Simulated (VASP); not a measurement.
Crystal: DyMgF.

```xyz
6
Lattice="3.8867 0.0000 0.0000 -1.9433 3.3660 0.0000 0.0000 0.0000 9.1042" Properties=species:S:1:pos:R:3 pbc="T T T"
Dy    0.0000    0.0000    0.0000
Dy    0.0000    0.0000    4.5521
Mg    0.0000    2.2440    2.2760
Mg    1.9433    1.1220    6.8281
F     0.0000    2.2440    6.8281
F     1.9433    1.1220    2.2760
```

The cell was generated, and may not be a known phase.

* Program: VASP 6.6.1
* Task: relaxation of cell and atoms
* Functional: PBE
* Potentials or basis: VASP PAW PBE potentials, release 64 (Dy_3, Mg, F), 4f in core
* Cutoff: 600 eV
* k mesh: 5 × 5 × 2
* Occupations: gaussian, width 0.2 eV
* Spin: no spin polarisation

At the start: pressure 3.5 GPa; volume 19.85 Å³/atom.

Problem. Where does the relaxation end?

Solution. Over 10 steps the energy falls by 219.2 meV/atom and the volume is 21.62 Å³/atom (+8.9 %); space group P6_3/mmc (No. 194, to 0.1 Å) before and after.

The path:
```tsv
step	energy change (eV)	largest force (eV/Å)	pressure (GPa)	volume (Å³)
1	0.0000	0.0000	3.48	119.10
2	-0.3239	0.0000	0.53	126.58
3	-0.5724	0.0000	-3.58	141.23
4	-0.8335	0.0000	-3.21	140.07
5	-1.2321	0.0000	-2.43	136.33
6	0.2362	0.0000	4.76	124.50
7	-1.2671	0.0000	-2.23	135.52
8	-1.2861	0.0000	-1.89	134.42
9	-1.2850	0.0000	-1.97	134.65
10	-1.3151	0.0000	-0.05	129.70
```

Final structure:
```
Dy Mg F
1.0
     3.52752    0.00000    0.00000
    -1.76376    3.05492    0.00000
     0.00000    0.00000   12.03598
Dy Mg F
2 2 2
Cartesian
  0.0000 0.0000 12.0360
  0.0000 0.0000 6.0180
  0.0000 2.0366 3.0090
  1.7638 1.0183 9.0270
  0.0000 2.0366 9.0270
  1.7638 1.0183 3.0090
```

Caveat: the k points lie up to 0.41 Å⁻¹ apart in the final cell; a cell axis changed by over 15 % at a fixed basis, so the end point is rough; the run has no spin polarisation.

Run time: the PBE cell relaxation behind this (6 atoms in its input) took 5.5 min of wall time on one MPI rank of Intel Xeon Platinum 8488C (Sapphire Rapids). Launch command: `mpirun -np 1 vasp_std > vasp.out`. The host was shared with other jobs, which can slow a run.
